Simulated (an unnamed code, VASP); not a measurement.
Two plane-wave programs on ZrO2

```xyz
3
Lattice="0.0000 2.5321 2.5321 2.5321 0.0000 2.5321 2.5321 2.5321 0.0000" Properties=species:S:1:pos:R:3 pbc="T T T"
Zr    0.0176    0.0000    0.0000
O     1.2159    1.2661    1.2157
O     3.7480    3.7982    3.8486
```

Change from the starting cell: mode 4 frozen in at -0.050 Å and mode 9 at -0.050 Å (largest displacements).

Alike in both runs: task single point; functional PBEsol; k mesh 8 × 8 × 8; occupations gaussian, width 0.05 eV; no spin polarisation.

|  | VASP | unnamed code |
| --- | --- | --- |
| version | VASP 6.6.1 | unnamed code |
| potentials or method | VASP PAW PBE potentials, release 64 (Zr_sv, O), cutoff 600 eV | scalar-relativistic, plane waves, PAW |
| valence electrons in the cell | 24 | 24 |

The unnamed code gave:

| Property | Result |
| --- | --- |
| gap on the k mesh at the Fermi level (eV) | 3.29 |
| least direct gap on the mesh (eV) | 3.70 |
| pressure (GPa) | 1.1 |
| traceless stress, the component that is largest in VASP (GPa) | 3.61 |
| rms of the force components (eV/Å) | 0.483 |

Question: Estimate VASP's values.

Answer: gap on the k mesh at the Fermi level (eV): 3.28; least direct gap on the mesh (eV): 3.69; pressure (GPa): 1.3; traceless stress, the component that is largest in VASP (GPa): 3.72; rms of the force components (eV/Å): 0.488.

VASP's potentials were made for PBE, not for PBEsol, and the unnamed code warns of the same on its side. Atom by atom the forces differ by 0.007 eV/Å (rms over components). With one functional, cell and mesh, what is left measures potentials, basis and numerics.

Cost of the runs:

- unnamed code: 15 s of wall time on 1 thread of an Arm Neoverse N1, started by `dft run input.yaml --threads 1 --pin off --max-ram 2048MiB --backend cpu --events-out ev --progress --plain --runs-dir out`.

Each time is that of a single run on a host shared with other jobs, which can slow it. A time includes anything else that the run computed. The unnamed code was a development build.
